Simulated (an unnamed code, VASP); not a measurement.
Two plane-wave programs on Lu

INCAR

```
SYSTEM = Lu
PREC = Accurate ; ENCUT = 520
EDIFF = 1E-6 ; ISMEAR = -1
SIGMA = 0.1 ; LREAL = .FALSE.
LASPH = .TRUE. ; NELM = 100
ALGO = Normal ; ISIF = 2
LWAVE = .FALSE. ; LCHARG = .TRUE.
GGA = CA ; LELF = .TRUE.
LVHAR = .TRUE. ; NBANDS = 18
ISYM = 0
```

KPOINTS

```
regular mesh
0
G
  14 14 14
  0 0 0
```

The input POSCAR:

```
Lu
1.0
   -1.7938805748      1.7938805748      1.7938805748
    1.7938805748     -1.7938805748      1.7938805748
    1.7938805748      1.7938805748     -1.7938805748
Lu
1
Direct
    0.0000000000      0.0000000000      0.0000000000
```

Input for the unnamed code:

```yaml
crystal:
  lattice:
    - [-1.7938805748, 1.7938805748, 1.7938805748]
    - [1.7938805748, -1.7938805748, 1.7938805748]
    - [1.7938805748, 1.7938805748, -1.7938805748]
  atoms:
    - { symbol: Lu, position: [0.0, 0.0, 0.0] }
  symmetry: { detect: false }
kpoints:
  mp_grid: { grid: [14, 14, 14] }
scf:
  occupations: { method: fermi_dirac, width: 0.1 }
  eigensolver: { kind: davidson }
hamiltonian:
  xc: lda
  pseudopotentials: { kind: paw }
output:
  forces: true
  stress: true
  eigenvalues: true
basis:
  ecutwfc: 600
  ecutrho_ratio: 4
  precision: f64
```

Alike in both runs: task single point; functional LDA; k mesh 14 × 14 × 14; occupations fermi-dirac, width 0.1 eV; no spin polarisation.

|  | VASP | unnamed code |
| --- | --- | --- |
| version | VASP 6.6.1 | unnamed code |
| potentials or method | VASP PAW PBE potentials, release 64 (Lu) | PAW with the unnamed code's default frozen-core files, scalar-relativistic |
| plane-wave cutoff (eV) | 520 | 600 |
| valence electrons in the cell | 25 | 25 |

VASP gave:

| Item | Value |
| --- | --- |
| gap on the k mesh at the Fermi level (eV) | none |
| pressure (GPa) | 8.1 |

Problem. Estimate the unnamed code's values.

Solution. gap on the k mesh at the Fermi level (eV): none; pressure (GPa): 7.7.

VASP's potentials were made for PBE, not for LDA. LDA's correlation is that of Perdew and Zunger in VASP and of Perdew and Wang (1992) in the unnamed code. A gap of «none» marks a metal or a gap that the smearing closes.

Spin-orbit coupling is off throughout.

How long it took:

- unnamed code: 119 s of wall time on 1 thread of an Arm Neoverse V2, started by `dft run input.yaml --threads 1 --pin off --max-ram 2048MiB --backend cpu --events-out ev --progress --plain --runs-dir out`.

Each time is that of a single run on a shared host, so it is rough. A time includes anything else that the run computed. The unnamed code was a development build.
